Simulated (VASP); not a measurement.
# MgI2 in VASP: single point with PBE+D3(BJ)

Aim: the single point of MgI2 with PBE+D3(BJ).

All numbers are computed with VASP 6.6.1; they aren't measurements. Logs are shortened: lines on timing, memory, paths and dates and some standing lists are left out, and cuts for length are marked.

### 1 The cell of the first run

The cell holds a slab with vacuum, 3 atoms: a = 4.127 Å, b = 4.127 Å, c = 28.620 Å, α = 90.00°, β = 90.00°, γ = 120.00°.

### 2 Single point, PBE+D3(BJ)

File INCAR:

```
SYSTEM = MgI2
ALGO     = Normal         ! electronic algorithm
DIPOL    = 0.5 0.5 0.322
EDIFF    = 1E-6           ! SCF threshold, eV
ENCUT    = 520            ! plane-wave cutoff, eV
GGA      = PE             ! functional
GGA_COMPAT= .FALSE.      
IDIPOL   = 3            
ISIF     = 2              ! what is computed and relaxed
ISMEAR   = 0              ! smearing method
IVDW     = 12             ! dispersion correction
LASPH    = .TRUE.         ! aspherical terms in the spheres
LCHARG   = .TRUE.         ! write CHGCAR
LDIPOL   = .TRUE.       
LELF     = .TRUE.         ! ELF
LREAL    = .FALSE.        ! projectors in reciprocal space
LVACPOTAV= .TRUE.       
LVHAR    = .TRUE.       
LWAVE    = .FALSE.        ! write WAVECAR
NBANDS   = 15             ! bands
NELM     = 120            ! most SCF steps
NELMDL   = -8           
PREC     = Accurate       ! precision mode
SIGMA    = 0.04           ! smearing width, eV
```

File KPOINTS:

```
k-points
0
G
  12 12 1
  0 0 0
```

File POSCAR:

```
MgI2
1.0
    4.1274743644      0.0000000000      0.0000000000
   -2.0637371822      3.5744976531      0.0000000000
    0.0000000000      0.0000000000     28.6200000000
I Mg
2 1
Direct
    0.3333333333      0.6666666667      0.2637529203
    0.6666666667      0.3333333333      0.3811502797
    0.0000000000      0.0000000000      0.3225058068
```

Potentials or basis: VASP PAW PBE potentials, release 64 (I, Mg).

On the command line:

```console
$ cat potpaw_PBE.64/I/POTCAR potpaw_PBE.64/Mg/POTCAR > POTCAR
$ mpirun -np 1 vasp_std > vasp.out
```

OUTCAR:

```text
SYSTEM = MgI2
   EDIFF = 1E-6
   ENCUT = 520
   GGA = PE
   ISIF = 2
   ISMEAR = 0
   IVDW = 12
   LASPH = .TRUE.
   LREAL = .FALSE.
   NELM = 120
   NELMDL = -8
   PREC = Accurate
 IVDW          = 12

 ion  position               nearest neighbor table
   1  0.333  0.667  0.264-   3 2.92   3 2.92   3 2.92
   2  0.667  0.333  0.381-   3 2.91   3 2.91   3 2.91
   3  0.000  0.000  0.323-   2 2.91   2 2.91   2 2.91   1 2.92   1 2.92   1 2.92

  LATTYP: Found a hexagonal cell.
 ALAT       =     4.1274743644
 C/A-ratio  =     6.9340224731

  Lattice vectors:

 A1 = (   4.1274743644,   0.0000000000,   0.0000000000)
 A2 = (  -2.0637371822,   3.5744976531,   0.0000000000)
 A3 = (   0.0000000000,   0.0000000000,  28.6200000000)

Analysis of symmetry for initial positions (statically):
=====================================================================
 Subroutine PRICEL returns:
 Original cell was already a primitive cell.

 Routine SETGRP: Setting up the symmetry group for a
 hexagonal supercell.

 Subroutine GETGRP returns: Found  6 space group operations
 (whereof  6 operations were pure point group operations)
 out of a pool of 24 trial point group operations.

The static configuration has the point symmetry C_3v.

Analysis of symmetry for dynamics (positions and initial velocities):
=====================================================================
 Subroutine PRICEL returns:
 Original cell was already a primitive cell.

 Routine SETGRP: Setting up the symmetry group for a
 hexagonal supercell.

 Subroutine GETGRP returns: Found  6 space group operations
 (whereof  6 operations were pure point group operations)
 out of a pool of 24 trial point group operations.

The dynamic configuration has the point symmetry C_3v.

 Subroutine INISYM returns: Found  6 space group operations
 (whereof  6 operations are pure point group operations),
 and found     1 'primitive' translations

----------------------------------------------------------------------------------------

                                     Primitive cell

  volume of cell :     422.2494

  direct lattice vectors                    reciprocal lattice vectors
     4.127474364  0.000000000  0.000000000     0.242278912  0.139879795  0.000000000
    -2.063737182  3.574497653  0.000000000     0.000000000  0.279759591  0.000000000
     0.000000000  0.000000000 28.620000000     0.000000000  0.000000000  0.034940601

  length of vectors
     4.127474364  4.127474364 28.620000000     0.279759591  0.279759591  0.034940601

  position of ions in fractional coordinates (direct lattice)
     0.333333333  0.666666667  0.263752920
     0.666666667  0.333333333  0.381150280
     0.000000000  0.000000000  0.322505807

  ion indices of the primitive-cell ions
   primitive index   ion index
                 1           1
                 2           2
                 3           3

----------------------------------------------------------------------------------------

 KPOINTS: k-points

Automatic generation of k-mesh.
 Grid dimensions read from file:
 generate k-points for:   12   12    1

 Generating k-lattice:

  Cartesian coordinates                     Fractional coordinates (reciprocal lattice)
     0.020189909  0.011656650  0.000000000     0.083333333  0.000000000  0.000000000
     0.000000000  0.023313299  0.000000000     0.000000000  0.083333333  0.000000000
     0.000000000  0.000000000  0.034940601     0.000000000  0.000000000  1.000000000

  Length of vectors
     0.023313299  0.023313299  0.034940601

  Shift w.r.t. Gamma in fractional coordinates (k-lattice)
     0.000000000  0.000000000  0.000000000

 Subroutine IBZKPT returns following result:
 ===========================================

 Found     19 irreducible k-points:

 Following reciprocal coordinates:
            Coordinates               Weight
  0.000000  0.000000  0.000000      1.000000
  0.083333  0.000000  0.000000      6.000000
  0.166667  0.000000  0.000000      6.000000
  0.250000  0.000000  0.000000      6.000000
  0.333333  0.000000  0.000000      6.000000
  0.416667  0.000000  0.000000      6.000000
[... 11 lines left out ...]
  0.333333  0.250000  0.000000     12.000000
  0.333333  0.333333  0.000000      2.000000
   k-points           NKPTS =     19   k-points in BZ     NKDIM =     19   number of bands    NBANDS=     15
   number of dos      NEDOS =    301   number of ions     NIONS =      3
   total plane-waves  NPLWV = 221184
   dimension x,y,z NGX =    32 NGY =   32 NGZ =  216
   dimension x,y,z NGXF=    64 NGYF=   64 NGZF=  432
   ions per type =               2   1
   NGX,Y,Z   is equivalent  to a cutoff of  12.89, 12.89, 12.55 a.u.
   NGXF,Y,Z  is equivalent  to a cutoff of  25.78, 25.78, 25.09 a.u.
 SYSTEM =  MgI2
   PREC   = accura    normal or accurate (medium, high low for compatibility)
   ISTART =      0    job   : 0-new  1-cont  2-samecut
   ICHARG =      2    charge: 1-file 2-atom 10-const
   ISPIN  =      1    spin polarized calculation?
   LNONCOLLINEAR =      F non collinear calculations
   LSORBIT =      F    spin-orbit coupling
   LASPH  =      T    aspherical Exc in radial PAW
   ENCUT  =  520.0 eV  38.22 Ry    6.18 a.u.   7.67  7.67 53.21*2*pi/ulx,y,z
   NELM   =    120;   NELMIN=  2; NELMDL= -8     # of ELM steps
   EDIFF  = 0.1E-05   stopping-criterion for ELM
   LREAL  =      F    real-space projection
   EDIFFG = 0.1E-04   stopping-criterion for IOM
   NSW    =      0    number of steps for IOM
   IBRION =     -1    ionic relax: 0-MD 1-quasi-New 2-CG
   NFREE  =      0    steps in history (QN), initial steepest desc. (CG)
   ISIF   =      2    stress and relaxation
   ISYM   =      2    0-nonsym 1-usesym 2-fastsym
   POTIM  = 0.5000    time-step for ionic-motion
   TEBEG  =    0.0;   TEEND  =   0.0 temperature during run
   PSTRESS=    0.0 pullay stress
   NELECT =      16.0000    total number of electrons
   NUPDOWN=      -1.0000    fix difference up-down
   EMIN   =  10.00;   EMAX   =-10.00  energy-range for DOS
   EFERMI =   0.00;   METHOD = LEGACY
   ISMEAR =     0;   SIGMA  =   0.04  broadening in eV -4-tet -1-fermi 0-gaus
   EFERMI_NEDOS =   21; number of points for ismear=-14 and -15
   IALGO  =     38    algorithm
   IMIX   =      4    mixing-type and parameters
     AMIX     =   0.40;   BMIX     =  1.00
     AMIX_MAG =   1.60;   BMIX_MAG =  1.00
  volume/ion in A,a.u.               =     140.75       949.83
  Fermi-wavevector in a.u.,A,eV,Ry     =   0.549868  1.039100  4.113788  0.302355
  Thomas-Fermi vector in A             =   1.581187
   LORBIT       =      0    0 simple, 1 ext, 2 COOP (PROOUT), +10 PAW based schemes
   GGA     = PE    functional components
   LHFCALC =     F    Hartree Fock is set to
   AEXX    =    0.0000 exact exchange contribution
   IVDW    =    12    specifies the selected vdW correction
   LEPSILON=     F    determine dielectric tensor
   LRPA    =     F    only Hartree local field effects (RPA)
 non-spin polarized calculation
 Gauss-broadening in eV      SIGMA  =   0.04
  energy-cutoff  :      520.00
  volume of cell :      422.25
 maximum number of plane-waves:     11465
 NGX is ok and might be reduce to    32
   NGX = 15   NGY = 15   NGZ =107

 number of electron      16.0000001 magnetization

 dipolmoment           0.000000      0.000000     -0.000632 electrons x Angstroem

 Free energy of the ion-electron system (eV)
  ---------------------------------------------------
  ext. energy  EPLUGINS =         0.00000000
  ---------------------------------------------------
  free energy    TOTEN  =        -7.71997358 eV

  energy without entropy =       -7.71997358  energy(sigma->0) =       -7.71997358

 E-fermi :  -4.0703     XC(G=0):  -2.3362

 val. band max:       -4.2549790083   @ k =   0.0000   0.0000   0.0000
 cond. band min:      -0.6288843111   @ k =   0.5000   0.0000   0.0000
 fundamental gap:      3.6260946972
 Fermi energy:        -4.0702700172

 k-point     1 :       0.0000    0.0000    0.0000
  band No.  band energies     occupation
      1     -16.1933      2.00000
      2     -15.6658      2.00000
      3      -7.3406      2.00000
      4      -5.0023      2.00000
      5      -4.5293      2.00000
      6      -4.5293      2.00000
      7      -4.2550      2.00000
      8      -4.2550      2.00000
      9      -0.1697      0.00000
     10       0.6826      0.00000
     11       1.6798      0.00000
     12       1.7407      0.00000
     13       2.1818      0.00000
     14       2.4989      0.00000
     15       2.4989      0.00000

 k-point     2 :       0.0833    0.0000    0.0000
  band No.  band energies     occupation
      1     -16.1570      2.00000
      2     -15.6426      2.00000
      3      -7.3062      2.00000
      4      -5.0678      2.00000
      5      -4.7552      2.00000
      6      -4.6207      2.00000
      7      -4.5032      2.00000
      8      -4.2719      2.00000
      9       0.0872      0.00000
     10       0.9828      0.00000
     11       1.7162      0.00000
     12       1.7250      0.00000
     13       2.1938      0.00000
     14       2.4674      0.00000
     15       2.5763      0.00000

 k-point     3 :       0.1667    0.0000    0.0000
  band No.  band energies     occupation
      1     -16.0537      2.00000
      2     -15.5790      2.00000
      3      -7.2236      2.00000
      4      -5.6046      2.00000
      5      -5.0697      2.00000
      6      -4.8538      2.00000
      7      -4.8271      2.00000
      8      -4.3481      2.00000
      9       0.4834      0.00000
     10       1.2153      0.00000
     11       1.8019      0.00000
     12       1.9191      0.00000
     13       2.3937      0.00000
     14       2.6062      0.00000
     15       2.8265      0.00000

 k-point     4 :       0.2500    0.0000    0.0000
  band No.  band energies     occupation
      1     -15.9003      2.00000
      2     -15.4926      2.00000
      3      -7.1848      2.00000
      4      -6.3031      2.00000
      5      -5.5890      2.00000
      6      -5.0594      2.00000
      7      -4.8611      2.00000
      8      -4.4736      2.00000
      9       0.2789      0.00000
     10       1.2428      0.00000
     11       1.8042      0.00000
     12       2.4027      0.00000
     13       2.6422      0.00000
     14       2.8653      0.00000
     15       3.1634      0.00000
[... 217 lines left out ...]
 k-point    17 :       0.2500    0.2500    0.0000
  band No.  band energies     occupation
      1     -15.5263      2.00000
      2     -15.3426      2.00000
      3      -7.4561      2.00000
      4      -6.8560      2.00000
      5      -6.3420      2.00000
      6      -5.7256      2.00000
      7      -5.3299      2.00000
      8      -4.8418      2.00000
      9       0.2601      0.00000
     10       1.7270      0.00000
     11       2.4814      0.00000
     12       3.0967      0.00000
     13       3.2750      0.00000
     14       3.5467      0.00000
     15       3.5586      0.00000

 k-point    18 :       0.3333    0.2500    0.0000
  band No.  band energies     occupation
      1     -15.4276      2.00000
      2     -15.3379      2.00000
      3      -7.5117      2.00000
      4      -6.8731      2.00000
      5      -6.5282      2.00000
      6      -6.0187      2.00000
      7      -5.2068      2.00000
      8      -4.9541      2.00000
      9       0.1450      0.00000
     10       1.9548      0.00000
     11       2.2939      0.00000
     12       3.0374      0.00000
     13       3.4388      0.00000
     14       4.1167      0.00000
     15       4.1272      0.00000

 k-point    19 :       0.3333    0.3333    0.0000
  band No.  band energies     occupation
      1     -15.3687      2.00000
      2     -15.3589      2.00000
      3      -7.4342      2.00000
      4      -6.7504      2.00000
      5      -6.7437      2.00000
      6      -6.2575      2.00000
      7      -5.0802      2.00000
      8      -5.0771      2.00000
      9       0.1570      0.00000
     10       2.1266      0.00000
     11       2.1303      0.00000
     12       3.7580      0.00000
     13       3.7823      0.00000
     14       4.1510      0.00000
     15       4.1583      0.00000

------------------------ aborting loop because EDIFF is reached ----------------------------------------

 Edisp (eV)   -0.70710

 E8    (eV) :    -0.3345

  FORCE on cell =-STRESS in cart. coord.  units (eV):
  Direction    XX          YY          ZZ          XY          YZ          ZX
  --------------------------------------------------------------------------------------
  -------------------------------------------------------------------------------------
  Total       0.01983     0.01983     0.02197    -0.00000     0.00000     0.00000
  in kB       0.07525     0.07525     0.08336    -0.00000     0.00000     0.00000
  external pressure =        0.08 kB  Pullay stress =        0.00 kB

 VOLUME and BASIS-vectors are now :
 -----------------------------------------------------------------------------
  energy-cutoff  :      520.00
  volume of cell :      422.25
      direct lattice vectors                 reciprocal lattice vectors
     4.127474364  0.000000000  0.000000000     0.242278912  0.139879795  0.000000000
    -2.063737182  3.574497653  0.000000000     0.000000000  0.279759591  0.000000000
     0.000000000  0.000000000 28.620000000     0.000000000  0.000000000  0.034940601

 POSITION                                       TOTAL-FORCE (eV/Angst)
 -----------------------------------------------------------------------------------
     -0.00000      2.38300      7.54861        -0.000000     -0.000000     -0.001904
      2.06374      1.19150     10.90852         0.000000     -0.000000      0.012683
      0.00000      0.00000      9.23012         0.000000      0.000000     -0.010779
 -----------------------------------------------------------------------------------
    total drift:                                0.000000      0.000000      0.000032

  FREE ENERGIE OF THE ION-ELECTRON SYSTEM (eV)
  ---------------------------------------------------
  free  energy   TOTEN  =        -8.4270753932 eV

  energy  without entropy=       -8.4270753932  energy(sigma->0) =       -8.42707539

 vacuum level on the upper side and lower side of the slab         2.079         2.086
```

Wall time 4.8 min (1 thread of Intel Xeon 8481C, shared host); peak memory 0.57 GiB.

What came out:

| Item | Value |
| --- | --- |
| Free energy | -8.4271 eV |
| Largest force | 0.013 eV/Å |
| Band gap on the k mesh | 3.63 eV (least direct gap 4.09 eV) |
| Dispersion energy per atom | -0.236 eV |

Forces on the atoms (eV/Å):
```
I    0.000  0.000 -0.002
I    0.000  0.000  0.013
Mg   0.000  0.000 -0.011
```

Caveat: spin-orbit coupling is left out, which moves the levels of the heavy elements.
